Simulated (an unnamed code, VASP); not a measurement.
# Two plane-wave programs on Be2C

```
Be C
1.0
     0.00000    2.13417    2.13417
     2.13417    0.00000    2.13417
     2.13417    2.13417    0.00000
Be C
2 1
Direct
  0.25000 0.25000 0.25000
  0.75000 0.75000 0.75000
  0.00000 0.00000 0.00000
```

Alike in both runs: functional LDA; k mesh 8 × 8 × 8; no spin polarisation.

The unnamed code relaxed the structure, and its values are those at the end. VASP's run is a single point on that final structure, the one shown.

```csv
,VASP,unnamed code
version,VASP 6.6.1,unnamed code
potentials or method,"VASP PAW LDA potentials, release 64 (Be, C), cutoff 600 eV","plane waves, PAW"
occupations,"gaussian, width 0.01 eV",fixed
valence electrons in the cell,8,8
```

|  | VASP | unnamed code | unnamed code less VASP |
| --- | --- | --- | --- |
| pressure (GPa) | 0.5 | 0.0 | -0.48 |

LDA's correlation is that of Perdew and Zunger in VASP and of Perdew and Wang (1992) in the unnamed code. The unnamed code's warnings: stress scf threshold loose.

Cost of the runs:

- unnamed code: 1.2 s of wall time on 1 thread of an AMD EPYC 9R45 (Zen 5).

Each time is that of a single run on a host shared with other jobs, which can slow it. The unnamed code's time covers its whole relaxation, of 7 steps. The unnamed code was a development build. These times show the scale of the cost.
